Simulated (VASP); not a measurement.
# HfN (Fm-3m) in VASP: vibrations by perturbation theory with PBE

Aim: the vibrations by perturbation theory of HfN with PBE.

Program: VASP 6.6.1. These are calculated values, not measurements. Logs are shortened: lines on timing, memory, paths and dates and some standing lists are left out, and cuts for length are marked.

## (1) The cell of the first run

It takes space group Fm-3m (No. 225, cubic). The conventional cell has a = 4.512 Å, b = 4.512 Å, c = 4.512 Å, α = 90.00°, β = 90.00°, γ = 90.00°. Within 3.0 Å of Hf (site symmetry m-3m) lie 6 N at 2.26 Å. Within 3.0 Å of N (site symmetry m-3m) lie 6 Hf at 2.26 Å.

## (2) Vibrations by perturbation theory, PBE

Input file INCAR:

```
PREC = Accurate
ENCUT = 600
EDIFF = 1E-8
ISMEAR = -1
SIGMA = 0.1
LREAL = F
LASPH = T
NELM = 120
ALGO = Normal
ISIF = 2
LWAVE = F
LCHARG = T
GGA = PE
NBANDS = 14
IBRION = 8
NSW = 1
GGA_COMPAT = F
```

Input file KPOINTS:

```
regular mesh
0
Gamma
  14 14 14
```

Input file POSCAR:

```
HfN
1.0
    0.0000000000      2.2560000000      2.2560000000
    2.2560000000      0.0000000000      2.2560000000
    2.2560000000      2.2560000000      0.0000000000
Hf N
1 1
Direct
    0.0000000000      0.0000000000      0.0000000000
    0.5000000000      0.5000000000      0.5000000000
```

Potentials or basis: VASP PAW PBE potentials, release 64 (Hf_pv, N).

Run with:

```
$ cat potpaw_PBE.64/Hf_pv/POTCAR potpaw_PBE.64/N/POTCAR > POTCAR
$ mpirun -np 1 vasp_std > vasp.out
```

OUTCAR:

```text
PREC = Accurate
   ENCUT = 600
   EDIFF = 1E-8
   ISMEAR = -1
   LREAL = F
   LASPH = T
   NELM = 120
   ISIF = 2
   GGA = PE
   IBRION = 8
   NSW = 1

 ion  position               nearest neighbor table
   1  0.000  0.000  0.000-   2 2.26   2 2.26   2 2.26   2 2.26   2 2.26   2 2.26
   2  0.500  0.500  0.500-   1 2.26   1 2.26   1 2.26   1 2.26   1 2.26   1 2.26

  LATTYP: Found a face centered cubic cell.
 ALAT       =     4.5120000000

  Lattice vectors:

 A1 = (   0.0000000000,   2.2560000000,   2.2560000000)
 A2 = (   2.2560000000,   0.0000000000,   2.2560000000)
 A3 = (   2.2560000000,   2.2560000000,   0.0000000000)

Analysis of symmetry for initial positions (statically):
=====================================================================
 Subroutine PRICEL returns:
 Original cell was already a primitive cell.

 Routine SETGRP: Setting up the symmetry group for a
 face centered cubic supercell.

 Subroutine GETGRP returns: Found 48 space group operations
 (whereof 48 operations were pure point group operations)
 out of a pool of 48 trial point group operations.

The static configuration has the point symmetry O_h .

Analysis of symmetry for dynamics (positions and initial velocities):
=====================================================================
 Subroutine PRICEL returns:
 Original cell was already a primitive cell.

 Routine SETGRP: Setting up the symmetry group for a
 face centered cubic supercell.

 Subroutine GETGRP returns: Found 48 space group operations
 (whereof 48 operations were pure point group operations)
 out of a pool of 48 trial point group operations.

The dynamic configuration has the point symmetry O_h .

 Subroutine INISYM returns: Found 48 space group operations
 (whereof 48 operations are pure point group operations),
 and found     1 'primitive' translations

----------------------------------------------------------------------------------------

                                     Primitive cell

  volume of cell :      22.9640

  direct lattice vectors                    reciprocal lattice vectors
     0.000000000  2.256000000  2.256000000    -0.221631206  0.221631206  0.221631206
     2.256000000  0.000000000  2.256000000     0.221631206 -0.221631206  0.221631206
     2.256000000  2.256000000  0.000000000     0.221631206  0.221631206 -0.221631206

  length of vectors
     3.190465797  3.190465797  3.190465797     0.383876509  0.383876509  0.383876509

  position of ions in fractional coordinates (direct lattice)
     0.000000000  0.000000000  0.000000000
     0.500000000  0.500000000  0.500000000

  ion indices of the primitive-cell ions
   primitive index   ion index
                 1           1
                 2           2

----------------------------------------------------------------------------------------

 KPOINTS: regular mesh

Automatic generation of k-mesh.
 Grid dimensions read from file:
 generate k-points for:   14   14   14

 Generating k-lattice:

  Cartesian coordinates                     Fractional coordinates (reciprocal lattice)
    -0.015830800  0.015830800  0.015830800     0.071428571  0.000000000  0.000000000
     0.015830800 -0.015830800  0.015830800     0.000000000  0.071428571  0.000000000
     0.015830800  0.015830800 -0.015830800     0.000000000  0.000000000  0.071428571

  Length of vectors
     0.027419751  0.027419751  0.027419751

  Shift w.r.t. Gamma in fractional coordinates (k-lattice)
     0.000000000  0.000000000  0.000000000

 Subroutine IBZKPT returns following result:
 ===========================================

 Found    104 irreducible k-points:

 Following reciprocal coordinates:
            Coordinates               Weight
  0.000000  0.000000  0.000000      1.000000
  0.071429  0.000000  0.000000      8.000000
  0.142857  0.000000  0.000000      8.000000
  0.214286  0.000000  0.000000      8.000000
  0.285714  0.000000  0.000000      8.000000
  0.357143  0.000000  0.000000      8.000000
[... 16 lines left out ...]
  0.214286  0.142857  0.000000     24.000000
  0.285714  0.142857  0.000000     24.000000
 [... further k-points ...]
   k-points           NKPTS =    104   k-points in BZ     NKDIM =    104   number of bands    NBANDS=     14
   number of dos      NEDOS =    301   number of ions     NIONS =      2
   total plane-waves  NPLWV =  21952
   dimension x,y,z NGX =    28 NGY =   28 NGZ =   28
   dimension x,y,z NGXF=    56 NGYF=   56 NGZF=   56
   ions per type =               1   1
   NGX,Y,Z   is equivalent  to a cutoff of  14.59, 14.59, 14.59 a.u.
   NGXF,Y,Z  is equivalent  to a cutoff of  29.18, 29.18, 29.18 a.u.
 SYSTEM =  unknown system
   PREC   = accura    normal or accurate (medium, high low for compatibility)
   ISTART =      0    job   : 0-new  1-cont  2-samecut
   ICHARG =      2    charge: 1-file 2-atom 10-const
   ISPIN  =      1    spin polarized calculation?
   LNONCOLLINEAR =      F non collinear calculations
   LSORBIT =      F    spin-orbit coupling
   LASPH  =      T    aspherical Exc in radial PAW
   ENCUT  =  600.0 eV  44.10 Ry    6.64 a.u.   6.37  6.37  6.37*2*pi/ulx,y,z
   NELM   =    120;   NELMIN=  2; NELMDL= -5     # of ELM steps
   EDIFF  = 0.1E-07   stopping-criterion for ELM
   LREAL  =      F    real-space projection
   EDIFFG = 0.1E-06   stopping-criterion for IOM
   NSW    =      1    number of steps for IOM
   IBRION =      8    ionic relax: 0-MD 1-quasi-New 2-CG
   NFREE  =      0    steps in history (QN), initial steepest desc. (CG)
   ISIF   =      2    stress and relaxation
   ISYM   =      2    0-nonsym 1-usesym 2-fastsym
   POTIM  = 0.5000    time-step for ionic-motion
   TEBEG  =    0.0;   TEEND  =   0.0 temperature during run
   PSTRESS=    0.0 pullay stress
   NELECT =      15.0000    total number of electrons
   NUPDOWN=      -1.0000    fix difference up-down
   EMIN   =  10.00;   EMAX   =-10.00  energy-range for DOS
   EFERMI =   0.00;   METHOD = LEGACY
   ISMEAR =    -1;   SIGMA  =   0.10  broadening in eV -4-tet -1-fermi 0-gaus
   EFERMI_NEDOS =   21; number of points for ismear=-14 and -15
   IALGO  =     38    algorithm
   IMIX   =      4    mixing-type and parameters
     AMIX     =   0.40;   BMIX     =  1.00
     AMIX_MAG =   1.60;   BMIX_MAG =  1.00
  volume/ion in A,a.u.               =      11.48        77.48
  Fermi-wavevector in a.u.,A,eV,Ry     =   1.420440  2.684242 27.451783  2.017649
  Thomas-Fermi vector in A             =   2.541355
   LORBIT       =      0    0 simple, 1 ext, 2 COOP (PROOUT), +10 PAW based schemes
   GGA     = PE    functional components
   LHFCALC =     F    Hartree Fock is set to
   AEXX    =    0.0000 exact exchange contribution
   IVDW    =     0    specifies the selected vdW correction
   LEPSILON=     F    determine dielectric tensor
   LRPA    =     F    only Hartree local field effects (RPA)
 non-spin polarized calculation
  energy-cutoff  :      600.00
  volume of cell :       22.96
 maximum number of plane-waves:       779
 NGX is ok and might be reduce to    28

--------------------------------------- Ionic step        1  -------------------------------------------

 number of electron      15.0000002 magnetization

 Free energy of the ion-electron system (eV)
  ---------------------------------------------------
  ext. energy  EPLUGINS =         0.00000000
  ---------------------------------------------------
  free energy    TOTEN  =       -21.76287545 eV

  energy without entropy =      -21.74159660  energy(sigma->0) =      -21.75223603

 E-fermi :   8.4240     XC(G=0): -12.7534

 val. band max:        8.3979365928   @ k =   0.5000   0.2143   0.0000
 cond. band min:       8.4400499810   @ k =   0.1429   0.0000   0.0000
 fundamental gap:      0.0421133882
 Fermi energy:         8.4240276896

 k-point     1 :       0.0000    0.0000    0.0000
  band No.  band energies     occupation
      1     -22.7149      2.00000
      2     -22.7149      2.00000
      3     -22.7149      2.00000
      4      -9.1144      2.00000
      5       5.3872      2.00000
      6       5.3872      2.00000
      7       5.3872      2.00000
      8       8.0727      1.94215
      9       8.0727      1.94215
     10       8.0727      1.94215
     11      10.2554      0.00000
     12      10.4000      0.00000
     13      10.4000      0.00000
     14      17.9949      0.00000
[... 377 lines left out ...]
      1     -23.2052      2.00000
      2     -22.8277      2.00000
      3     -22.8124      2.00000
      4      -7.8454      2.00000
      5       1.6524      2.00000
      6       3.6134      2.00000
      7       3.9915      2.00000
      8       7.3647      1.99995
      9      10.8352      0.00000
     10      10.9538      0.00000
     11      12.2958      0.00000
     12      12.3820      0.00000
     13      15.9498      0.00000
     14      20.6535      0.00000

 [... further k-points ...]
[... 5 lines left out ...]
  --------------------------------------------------------------------------------------
  -------------------------------------------------------------------------------------
  Total        0.5955627      0.5955627      0.5955627     -0.0000000      0.0000000     -0.0000000
  in kB       41.5518916     41.5518916     41.5518916     -0.0000000      0.0000000     -0.0000000
  external PRESSURE =      41.5518916 kB  Pullay stress =       0.0000000 kB

 VOLUME and BASIS-vectors are now :
 -----------------------------------------------------------------------------
  energy-cutoff  :      600.00
  volume of cell :       22.96
      direct lattice vectors                 reciprocal lattice vectors
     0.000000000  2.256000000  2.256000000    -0.221631206  0.221631206  0.221631206
     2.256000000  0.000000000  2.256000000     0.221631206 -0.221631206  0.221631206
     2.256000000  2.256000000  0.000000000     0.221631206  0.221631206 -0.221631206

 POSITION                                       TOTAL-FORCE (eV/Angst)
 -----------------------------------------------------------------------------------
      0.00000      0.00000      0.00000         0.000000     -0.000000      0.000000
      2.25600      2.25600      2.25600        -0.000000      0.000000     -0.000000
 -----------------------------------------------------------------------------------
    total drift:                                0.000000      0.000000      0.000000

  FREE ENERGIE OF THE ION-ELECTRON SYSTEM (eV)
  ---------------------------------------------------
  free  energy   TOTEN  =       -21.7628754508 eV

  energy  without entropy=      -21.7415966027  energy(sigma->0) =      -21.75223603

[... ionic steps 2 to 3 ...]

--------------------------------------- Ionic step        4  -------------------------------------------

------------------------ aborting loop because EDIFF is reached ----------------------------------------

[... ionic steps 5 to 6 ...]

--------------------------------------- Ionic step        7  -------------------------------------------

 Free energy of the ion-electron system (eV)
  ---------------------------------------------------
  ---------------------------------------------------
  free energy    TOTEN  =        -0.23379574 eV

  energy without entropy =       -0.23379574

------------------------ aborting loop because EDIFF is reached ----------------------------------------

 INTERNAL STRAIN TENSOR  FOR ION    2  DIRECTION 1   (eV/Angst):
 -----------------------------------------------------------------------------
    -0.04008 -0.00000  0.00000
    -0.00000  0.01826  0.00000
     0.00000  0.00000  0.01826

 INTERNAL STRAIN TENSOR FOR ION    2 for displacements in x,y,z  (eV/Angst):
          X           Y           Z          XY          YZ          ZX
  --------------------------------------------------------------------------------
  x     0.00000     0.00000     0.00000     0.00000     0.00000     0.00000
  y     0.00000     0.00000     0.00000     0.00000     0.00000     0.00000
  z     0.00000     0.00000     0.00000     0.00000     0.00000     0.00000

 SECOND DERIVATIVES (NOT SYMMETRIZED)
 ------------------------------------
               1X          1Y          1Z          2X          2Y          2Z
  1X   -12.085431    0.000000    0.000000   12.085431    0.000000    0.000000
  1Y     0.000000  -12.085431    0.000000    0.000000   12.085431    0.000000
  1Z     0.000000    0.000000  -12.085431    0.000000    0.000000   12.085431
  2X    12.083538    0.000000    0.000000  -12.083538    0.000000    0.000000
  2Y     0.000000   12.083538    0.000000    0.000000  -12.083538    0.000000
  2Z     0.000000    0.000000   12.083538    0.000000    0.000000  -12.083538

 Eigenvectors and eigenvalues of the dynamical matrix
 ----------------------------------------------------

   1 f  =   15.082350 THz    94.765198 2PiTHz  503.093031 cm-1    62.375558 meV
             X         Y         Z           dx          dy          dz
      0.000000  0.000000  0.000000    -0.269715    0.000000    0.000000
      2.256000  2.256000  2.256000     0.962940    0.000000    0.000000
[... 21 lines left out ...]
   6 f/i=    0.000307 THz     0.001927 2PiTHz    0.010233 cm-1     0.001269 meV
             X         Y         Z           dx          dy          dz
      0.000000  0.000000  0.000000     0.000000    0.000000    0.962940
      2.256000  2.256000  2.256000     0.000000    0.000000    0.269715

--------------------------------------------------------------------------------------------------------

 ELASTIC MODULI CONTR FROM IONIC RELAXATION (kBar)
 Direction    XX          YY          ZZ          XY          YZ          ZX
 --------------------------------------------------------------------------------
 XX           0.0000      0.0000      0.0000      0.0000      0.0000      0.0000
 YY           0.0000      0.0000      0.0000      0.0000      0.0000      0.0000
 ZZ           0.0000      0.0000      0.0000      0.0000      0.0000      0.0000
 XY           0.0000      0.0000      0.0000      0.0000      0.0000      0.0000
 YZ           0.0000      0.0000      0.0000      0.0000      0.0000      0.0000
 ZX           0.0000      0.0000      0.0000      0.0000      0.0000      0.0000
 --------------------------------------------------------------------------------
```

Wall time 7.5 min (1 thread of Intel Xeon 8481C, shared host); peak memory 0.37 GiB.

What came out:

```yaml
Highest_phonon_frequency_at_Γ: 503 cm⁻¹
```

Phonon frequencies in cm⁻¹ (negative: imaginary):
```
              q point        frequencies
(0.000, 0.000, 0.000)  0 0 0 503 503 503
```

Caveat: the cell stands under pressure or tension, which shifts response properties; spin-orbit coupling is left out, which moves the levels of the heavy elements.
